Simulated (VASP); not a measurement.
RaTe: single point with r2SCAN

RaTe:

```xyz
2
Lattice="0.0000 4.0713 4.0713 4.0713 0.0000 4.0713 4.0713 4.0713 0.0000" Properties=species:S:1:pos:R:3 pbc="T T T"
Ra    0.0000    0.0000    0.0000
Te    2.0356    2.0356    2.0356
```

```
Program             : VASP 6.6.1
Task                : single point
Functional          : r2SCAN
Potentials or basis : VASP PAW PBE potentials, release 64 (Ra_sv, Te)
Cutoff              : 520 eV
k mesh              : 6 × 6 × 6
Occupations         : gaussian, width 0.05 eV
Spin                : no spin polarisation
```

The pressure is -0.7 GPa and the band gap on the k mesh is 2.42 eV (least direct gap 2.83 eV).

Levels at points of the mesh, in eV from the valence-band top:
| k point | band 5 | band 6 | band 7 | band 8 | band 9 | band 10 | band 11 | band 12 |
| --- | --- | --- | --- | --- | --- | --- | --- | --- |
| (0.00, 0.00, 0.00) | -8.99 | -0.41 | -0.41 | -0.41 | 2.42 | 4.85 | 4.85 | 6.33 |
| (0.50, 0.00, 0.00) | -8.63 | -0.70 | -0.24 | -0.24 | 4.30 | 4.40 | 4.93 | 4.93 |
| (0.50, 0.50, 0.00) | -8.52 | -0.99 | 0.00 | 0.00 | 3.26 | 4.24 | 5.77 | 5.77 |

It took 97 s on 1 thread of Intel(R) Xeon(R) 6975P-C (Granite Rapids), with other jobs on the host, peak memory 0.38 GiB.

Caveat: the PAW data sets were made with another functional, which shifts forces and pressure a little; spin-orbit coupling is left out, which moves the levels of the heavy elements. A k mesh can miss the band edges.
